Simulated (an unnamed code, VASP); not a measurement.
Te2Mo2Pt: VASP beside the unnamed code

```
CELL_PARAMETERS angstrom
4.46246 0.00000 0.00000
-2.23123 3.86460 0.00000
0.00000 0.00000 7.72556
ATOMIC_POSITIONS crystal
Te 0.33333 0.66667 0.73522
Te 0.66667 0.33333 0.26478
Mo 0.33333 0.66667 0.08511
Mo 0.66667 0.33333 0.91489
Pt 0.00000 0.00000 0.00000
```

Change from the starting cell: species swapped into the TmAl2Ge2 type (P-3m1, No. 164).

Alike in both runs: functional PBE; k mesh 4 × 4 × 3; occupations gaussian, width 0.2 eV; no spin polarisation.

The unnamed code relaxed the structure, and its values are those at the end. VASP's run is a single point on that final structure, the one shown.

```csv
,VASP,unnamed code
version,VASP 6.6.1,unnamed code
potentials or method,"VASP PAW PBE potentials, release 64 (Te, Mo_sv, Pt)","scalar-relativistic, plane waves, PAW"
plane-wave cutoff (eV),520,420
valence electrons in the cell,50,78
```

The unnamed code gave:

```
gap on the k mesh at the Fermi level (eV) : none
pressure (GPa)                            : 0.0
rms of the force components (eV/Å)        : 0.000
```

Question: Which values does VASP return?

Answer: gap on the k mesh at the Fermi level (eV): none; pressure (GPa): 0.0; rms of the force components (eV/Å): 0.004.

A gap of «none» marks a metal or a gap that the smearing closes. VASP's potentials hold 50 valence electrons a cell and the unnamed code's 78, so a difference there can come from the potentials and not from the codes.

The k mesh is coarse, so the values compare programs but aren't converged. Spin-orbit coupling is off throughout.

Time and hardware:

|  | VASP | unnamed code |
| --- | --- | --- |
| wall time | not given | 25 s |
| run on | 1 core | 1 thread |
| processor | Intel Xeon 8259CL | Intel Xeon 6975P-C (Granite Rapids) |
| launch command | `mpirun -np 1 vasp_std > vasp.out` | `dft run input.yaml --threads 1 --pin off --max-ram 2560MiB --backend cpu --events-out ev --progress --plain --runs-dir out` |

Each run was timed once on a host shared with other jobs, which can slow it. The unnamed code's time covers its whole relaxation, of 14 steps. The unnamed code was a development build. These times show the scale of the cost.
